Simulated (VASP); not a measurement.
Runs of VASP 6.6.1 on CaS. The structure is that of space group Fm-3m (No. 225), or close to it. The cells are those of the table. 

| cell | gap on the mesh (eV) | pressure (GPa) |
| --- | --- | --- |
| a = 4.019 Å, angles 60.0°, 2 atoms | 2.22 | (a) |
| a = 3.948 Å, angles 60.0°, 2 atoms | 2.08 | 1.9 |
| a = 4.088 Å, angles 60.0°, 2 atoms | (b) | (c) |
| a = 3.912 Å, angles 60.0°, 2 atoms | 2.00 | 4.0 |
| a = 3.875 Å, angles 60.0°, 2 atoms | 1.91 | 6.3 |
| a = 4.054 Å, angles 60.0°, 2 atoms | (d) | -2.8 |

Alike in all rows: task single point; level PBEsol; potentials or basis VASP PAW PBE potentials, release 64 (Ca_sv, S); no spin polarisation; k mesh 10 × 10 × 10; cutoff (eV) 500; smearing gaussian 0.05 eV.

Question: Fill in the values left out.

Answer: (a) -1.4; (b) 2.33; (c) -3.9; (d) 2.28.

Caveats: the PAW data sets were made with another functional, which shifts forces and pressure a little; the cell stands under pressure (at least some runs); the cell stands under tension (at least some runs).

A k mesh can miss the band edges.

Cost: 6 timed runs behind this (PBEsol single point; inputs of 2 atoms) took 34 to 43 s of wall time each (median 40 s), on one MPI rank of Intel Xeon Platinum 8375C (Ice Lake). Launch command: `mpirun -np 1 vasp_std > vasp.out`. The hosts were shared with other jobs.
